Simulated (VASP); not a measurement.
# AlNi (P4mm) in VASP: notebook

AlNi is run at these levels: PBE; tasks: single point.

All numbers are computed with VASP 6.6.1; they aren't measurements. Logs are shortened: lines on timing, memory, paths and dates and some standing lists are left out, and cuts for length are marked.

## 1. The cell of the first run

Symmetry: P4mm, No. 99, tetragonal system. The conventional cell has a = 2.869 Å, b = 2.869 Å, c = 2.869 Å, α = 90.00°, β = 90.00°, γ = 90.00°. Within 3.2 Å of Al (site symmetry 4mm) lie 8 Ni at 2.42 to 2.55 Å and 6 Al at 2.87 Å. Ni (site symmetry 4mm) has 8 Al at 2.42 to 2.55 Å and 6 Ni at 2.87 Å within 3.2 Å.

## 2. Single point, PBE (atoms displaced along a vibrational mode, the cell strained)

File INCAR:

```
ALGO = Fast ; EDIFF = 1E-6
ENCUT = 520 ; GGA = PE
ISIF = 2 ; ISMEAR = 0
LASPH = T ; LCHARG = F
LREAL = F ; LWAVE = F
NBANDS = 14 ; NELM = 60
PREC = Accurate ; SIGMA = 0.15
```

File KPOINTS:

```
k-points
0
Gamma
  16 16 16
```

File POSCAR:

```
AlNi
1.0
    2.8687141731      0.0000000000      0.0000000000
    0.0000000000      2.8687141731      0.0000000000
    0.0000000000      0.0000000000      2.8687141731
Al Ni
1 1
Direct
    0.0000000000      0.0000000000     -0.0276555959
    0.5000000000      0.5000000000      0.5127133634
```

Potentials or basis: VASP PAW PBE potentials, release 64 (Al, Ni).

Run with:

```sh
> cat potpaw_PBE.64/Al/POTCAR potpaw_PBE.64/Ni/POTCAR > POTCAR
> mpirun -np 1 vasp_std > vasp.out
```

OUTCAR:

```text
EDIFF = 1E-6
   ENCUT = 520
   GGA = PE
   ISIF = 2
   ISMEAR = 0
   LASPH = T
   LREAL = F
   NELM = 60
   PREC = Accurate

 ion  position               nearest neighbor table
   1  0.000  0.000  0.972-   2 2.42   2 2.42   2 2.42   2 2.42   2 2.55   2 2.55   2 2.55   2 2.55

   2  0.500  0.500  0.513-   1 2.42   1 2.42   1 2.42   1 2.42   1 2.55   1 2.55   1 2.55   1 2.55

  LATTYP: Found a simple cubic cell.
 ALAT       =     2.8687141731

  Lattice vectors:

 A1 = (   2.8687141731,   0.0000000000,   0.0000000000)
 A2 = (   0.0000000000,   2.8687141731,   0.0000000000)
 A3 = (   0.0000000000,   0.0000000000,   2.8687141731)

Analysis of symmetry for initial positions (statically):
=====================================================================
 Subroutine PRICEL returns:
 Original cell was already a primitive cell.

 Routine SETGRP: Setting up the symmetry group for a
 simple cubic supercell.

 Subroutine GETGRP returns: Found  8 space group operations
 (whereof  8 operations were pure point group operations)
 out of a pool of 48 trial point group operations.

The static configuration has the point symmetry C_4v.

Analysis of symmetry for dynamics (positions and initial velocities):
=====================================================================
 Subroutine PRICEL returns:
 Original cell was already a primitive cell.

 Routine SETGRP: Setting up the symmetry group for a
 simple cubic supercell.

 Subroutine GETGRP returns: Found  8 space group operations
 (whereof  8 operations were pure point group operations)
 out of a pool of 48 trial point group operations.

The dynamic configuration has the point symmetry C_4v.

 Subroutine INISYM returns: Found  8 space group operations
 (whereof  8 operations are pure point group operations),
 and found     1 'primitive' translations

----------------------------------------------------------------------------------------

                                     Primitive cell

  volume of cell :      23.6081

  direct lattice vectors                    reciprocal lattice vectors
     2.868714173  0.000000000  0.000000000     0.348588231  0.000000000  0.000000000
     0.000000000  2.868714173  0.000000000     0.000000000  0.348588231  0.000000000
     0.000000000  0.000000000  2.868714173     0.000000000  0.000000000  0.348588231

  length of vectors
     2.868714173  2.868714173  2.868714173     0.348588231  0.348588231  0.348588231

  position of ions in fractional coordinates (direct lattice)
     0.000000000  0.000000000  0.972344404
     0.500000000  0.500000000  0.512713363

  ion indices of the primitive-cell ions
   primitive index   ion index
                 1           1
                 2           2

----------------------------------------------------------------------------------------

 KPOINTS: k-points

Automatic generation of k-mesh.
 Grid dimensions read from file:
 generate k-points for:   16   16   16

 Generating k-lattice:

  Cartesian coordinates                     Fractional coordinates (reciprocal lattice)
     0.021786764  0.000000000  0.000000000     0.062500000  0.000000000  0.000000000
     0.000000000  0.021786764  0.000000000     0.000000000  0.062500000  0.000000000
     0.000000000  0.000000000  0.021786764     0.000000000  0.000000000  0.062500000

  Length of vectors
     0.021786764  0.021786764  0.021786764

  Shift w.r.t. Gamma in fractional coordinates (k-lattice)
     0.000000000  0.000000000  0.000000000

 Subroutine IBZKPT returns following result:
 ===========================================

 Found    405 irreducible k-points:

 Following reciprocal coordinates:
            Coordinates               Weight
  0.000000  0.000000  0.000000      1.000000
  0.062500  0.000000  0.000000      4.000000
  0.000000  0.000000  0.062500      2.000000
  0.125000  0.000000  0.000000      4.000000
  0.000000  0.000000  0.125000      2.000000
  0.187500  0.000000  0.000000      4.000000
[... 16 lines left out ...]
  0.187500  0.062500  0.000000      8.000000
  0.000000  0.187500  0.062500      8.000000
 [... further k-points ...]
   k-points           NKPTS =    405   k-points in BZ     NKDIM =    405   number of bands    NBANDS=     14
   number of dos      NEDOS =    301   number of ions     NIONS =      2
   total plane-waves  NPLWV =  13824
   dimension x,y,z NGX =    24 NGY =   24 NGZ =   24
   dimension x,y,z NGXF=    48 NGYF=   48 NGZF=   48
   ions per type =               1   1
   NGX,Y,Z   is equivalent  to a cutoff of  13.91, 13.91, 13.91 a.u.
   NGXF,Y,Z  is equivalent  to a cutoff of  27.82, 27.82, 27.82 a.u.
 SYSTEM =  unknown system
   PREC   = accura    normal or accurate (medium, high low for compatibility)
   ISTART =      0    job   : 0-new  1-cont  2-samecut
   ICHARG =      2    charge: 1-file 2-atom 10-const
   ISPIN  =      1    spin polarized calculation?
   LNONCOLLINEAR =      F non collinear calculations
   LSORBIT =      F    spin-orbit coupling
   LASPH  =      T    aspherical Exc in radial PAW
   ENCUT  =  520.0 eV  38.22 Ry    6.18 a.u.   5.33  5.33  5.33*2*pi/ulx,y,z
   NELM   =     60;   NELMIN=  2; NELMDL= -5     # of ELM steps
   EDIFF  = 0.1E-05   stopping-criterion for ELM
   LREAL  =      F    real-space projection
   EDIFFG = 0.1E-04   stopping-criterion for IOM
   NSW    =      0    number of steps for IOM
   IBRION =     -1    ionic relax: 0-MD 1-quasi-New 2-CG
   NFREE  =      0    steps in history (QN), initial steepest desc. (CG)
   ISIF   =      2    stress and relaxation
   ISYM   =      2    0-nonsym 1-usesym 2-fastsym
   POTIM  = 0.5000    time-step for ionic-motion
   TEBEG  =    0.0;   TEEND  =   0.0 temperature during run
   PSTRESS=    0.0 pullay stress
   NELECT =      13.0000    total number of electrons
   NUPDOWN=      -1.0000    fix difference up-down
   EMIN   =  10.00;   EMAX   =-10.00  energy-range for DOS
   EFERMI =   0.00;   METHOD = LEGACY
   ISMEAR =     0;   SIGMA  =   0.15  broadening in eV -4-tet -1-fermi 0-gaus
   EFERMI_NEDOS =   21; number of points for ismear=-14 and -15
   IALGO  =     68    algorithm
   IMIX   =      4    mixing-type and parameters
     AMIX     =   0.40;   BMIX     =  1.00
     AMIX_MAG =   1.60;   BMIX_MAG =  1.00
  volume/ion in A,a.u.               =      11.80        79.66
  Fermi-wavevector in a.u.,A,eV,Ry     =   1.341844  2.535717 24.497903  1.800545
  Thomas-Fermi vector in A             =   2.470045
   LORBIT       =      0    0 simple, 1 ext, 2 COOP (PROOUT), +10 PAW based schemes
   GGA     = PE    functional components
   LHFCALC =     F    Hartree Fock is set to
   AEXX    =    0.0000 exact exchange contribution
   IVDW    =     0    specifies the selected vdW correction
   LEPSILON=     F    determine dielectric tensor
   LRPA    =     F    only Hartree local field effects (RPA)
 non-spin polarized calculation
 RMM-DIIS sequential band-by-band and
 Gauss-broadening in eV      SIGMA  =   0.15
  energy-cutoff  :      520.00
  volume of cell :       23.61
 maximum number of plane-waves:       655
 NGX is ok and might be reduce to    24
   NGX = 11   NGY = 11   NGZ = 11

 number of electron      13.0000002 magnetization

 Free energy of the ion-electron system (eV)
  ---------------------------------------------------
  ext. energy  EPLUGINS =         0.00000000
  ---------------------------------------------------
  free energy    TOTEN  =       -10.49353366 eV

  energy without entropy =      -10.48497341  energy(sigma->0) =      -10.48925353

 E-fermi :  10.1934     XC(G=0): -12.1063

 val. band max:       10.1832834960   @ k =   0.4375   0.3125   0.5000
 cond. band min:      10.1935106455   @ k =   0.1250   0.3750   0.3125
 fundamental gap:      0.0102271495
 Fermi energy:        10.1934391149

 k-point     1 :       0.0000    0.0000    0.0000
  band No.  band energies     occupation
      1      -1.0341      2.00000
      2       6.8868      2.00000
      3       6.9012      2.00000
      4       8.6081      2.00000
      5       8.6215      2.00000
      6       8.6215      2.00000
      7      15.7542      0.00000
      8      15.7542      0.00000
      9      15.7605      0.00000
     10      18.3778      0.00000
     11      18.3868      0.00000
     12      24.0754      0.00000
     13      31.1429      0.00000
     14      31.1835      0.00000

 k-point     2 :       0.0625    0.0000    0.0000
  band No.  band energies     occupation
      1      -0.9615      2.00000
      2       6.8844      2.00000
      3       6.9162      2.00000
      4       8.5753      2.00000
      5       8.5898      2.00000
      6       8.6255      2.00000
      7      14.9412      0.00000
      8      15.8505      0.00000
      9      15.8760      0.00000
     10      18.3884      0.00000
     11      19.0992      0.00000
     12      24.3267      0.00000
     13      30.3381      0.00000
     14      30.3974      0.00000

 k-point     3 :       0.0000    0.0000    0.0625
  band No.  band energies     occupation
      1      -0.9616      2.00000
      2       6.8962      2.00000
      3       6.9040      2.00000
      4       8.5897      2.00000
      5       8.5897      2.00000
      6       8.6115      2.00000
      7      14.9595      0.00000
      8      15.8500      0.00000
      9      15.8500      0.00000
     10      18.3819      0.00000
     11      19.1189      0.00000
     12      24.3218      0.00000
     13      30.3277      0.00000
     14      30.3281      0.00000
[... 324 lines left out ...]
 k-point    23 :       0.1875    0.0625    0.0000
  band No.  band energies     occupation
      1      -0.3139      2.00000
      2       6.7824      2.00000
      3       7.0411      2.00000
      4       8.3182      2.00000
      5       8.3811      2.00000
      6       8.6203      2.00000
      7      12.2464      0.00000
      8      15.7049      0.00000
      9      16.7264      0.00000
     10      18.9657      0.00000
     11      21.5448      0.00000
     12      26.4231      0.00000
     13      26.5407      0.00000
     14      27.5172      0.00000

 k-point    24 :       0.0000    0.1875    0.0625
  band No.  band energies     occupation
      1      -0.3140      2.00000
      2       6.7824      2.00000
      3       7.0408      2.00000
      4       8.3361      2.00000
      5       8.3636      2.00000
      6       8.6203      2.00000
      7      12.2447      0.00000
      8      15.7399      0.00000
      9      16.6736      0.00000
     10      18.9922      0.00000
     11      21.5375      0.00000
     12      26.2093      0.00000
     13      26.8748      0.00000
     14      27.4029      0.00000

 [... further k-points ...]

------------------------ aborting loop because EDIFF is reached ----------------------------------------

  FORCE on cell =-STRESS in cart. coord.  units (eV):
  Direction    XX          YY          ZZ          XY          YZ          ZX
  --------------------------------------------------------------------------------------
  -------------------------------------------------------------------------------------
  Total        0.7921521      0.7921521      0.6823213      0.0000000      0.0000000      0.0000000
  in kB       53.7597594     53.7597594     46.3060412      0.0000000      0.0000000      0.0000000
  external PRESSURE =      51.2751867 kB  Pullay stress =       0.0000000 kB

 VOLUME and BASIS-vectors are now :
 -----------------------------------------------------------------------------
  energy-cutoff  :      520.00
  volume of cell :       23.61
      direct lattice vectors                 reciprocal lattice vectors
     2.868714173  0.000000000  0.000000000     0.348588231  0.000000000  0.000000000
     0.000000000  2.868714173  0.000000000     0.000000000  0.348588231  0.000000000
     0.000000000  0.000000000  2.868714173     0.000000000  0.000000000  0.348588231

 POSITION                                       TOTAL-FORCE (eV/Angst)
 -----------------------------------------------------------------------------------
      0.00000      0.00000      2.78938         0.000000      0.000000      0.728588
      1.43436      1.43436      1.47083         0.000000     -0.000000     -0.728588
 -----------------------------------------------------------------------------------
    total drift:                                0.000000     -0.000000     -0.000146

  FREE ENERGIE OF THE ION-ELECTRON SYSTEM (eV)
  ---------------------------------------------------
  free  energy   TOTEN  =       -10.4935336633 eV

  energy  without entropy=      -10.4849734067  energy(sigma->0) =      -10.48925353
```

Run time: 3.3 min. Hardware: 1 thread of AMD EPYC 7R13, shared host; peak memory 0.22 GiB.

What came out:

```
Free energy            : -10.4935 eV
Pressure               : 5.1 GPa
Largest force          : 0.729 eV/Å
Band gap on the k mesh : zero (an odd number of electrons rules out a gap without spin polarisation)
```

Forces in eV/Å, atoms in the order of the input:
```
Al   0.000  0.000  0.729
Ni   0.000  0.000 -0.729
```

Stress tensor (GPa, compression positive):
```
5.38 0.00 0.00
0.00 5.38 0.00
0.00 0.00 4.63
```

Caveat: the cell differs from its parent crystal (atoms displaced along a vibrational mode, the cell strained); the cell stands under pressure.

(Continued in part 2 of 2.)
